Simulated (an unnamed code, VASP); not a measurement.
# One calculation of Sb, two programs

```
Sb
1.0
     6.92800    0.00000    0.00000
    -3.46400    5.99983    0.00000
     0.00000    0.00000   23.19000
Sb
6
Direct
  0.66667 0.66667 0.59652
  0.35118 0.99810 0.59600
  0.01842 0.33525 0.59762
  0.34740 0.32537 0.66922
  0.00584 0.66909 0.66616
  0.68385 0.00554 0.66962
```

Alike in both runs: task single point; functional PBEsol; dispersion D3(BJ); k mesh 6 × 6 × 1; occupations gaussian, width 0.04 eV; no spin polarisation.

|  | VASP | unnamed code |
| --- | --- | --- |
| version | VASP 6.6.1 | unnamed code |
| potentials or method | VASP PAW PBE potentials, release 64 (Sb) | scalar-relativistic, plane waves, PAW |
| plane-wave cutoff (eV) | 400 | 420 |
| valence electrons in the cell | 30 | 90 |

```csv
,VASP,unnamed code,unnamed code less VASP
gap on the k mesh at the Fermi level (eV),0.97,0.96,-0.008
least direct gap on the mesh (eV),1.05,1.02,-0.028
rms of the force components (eV/Å),0.063,0.098,+0.0356
```

VASP's potentials were made for PBE, not for PBEsol, and the unnamed code warns of the same on its side. Atom by atom the forces differ by 0.068 eV/Å (rms over components). VASP's potentials hold 30 valence electrons a cell and the unnamed code's 90, so a difference there can come from the potentials and not from the codes.

Neither program's run includes spin-orbit coupling.

How long it took:

|  | VASP | unnamed code |
| --- | --- | --- |
| wall time | not given | 37 s |
| run on | 1 core | 4 threads |
| processor | virtual AMD Turin | Intel Xeon at 2.7 GHz |
| launch command | `mpirun -np 1 vasp_std > vasp.out` | `dft run input.yaml --threads 4 --pin off --max-ram 12288MiB --backend cpu --events-out ev --progress --plain --runs-dir out` |

Each time is that of a single run on a host shared with other jobs, which can slow it. A time includes anything else that the run computed. The unnamed code was a development build. These times show the scale of the cost.
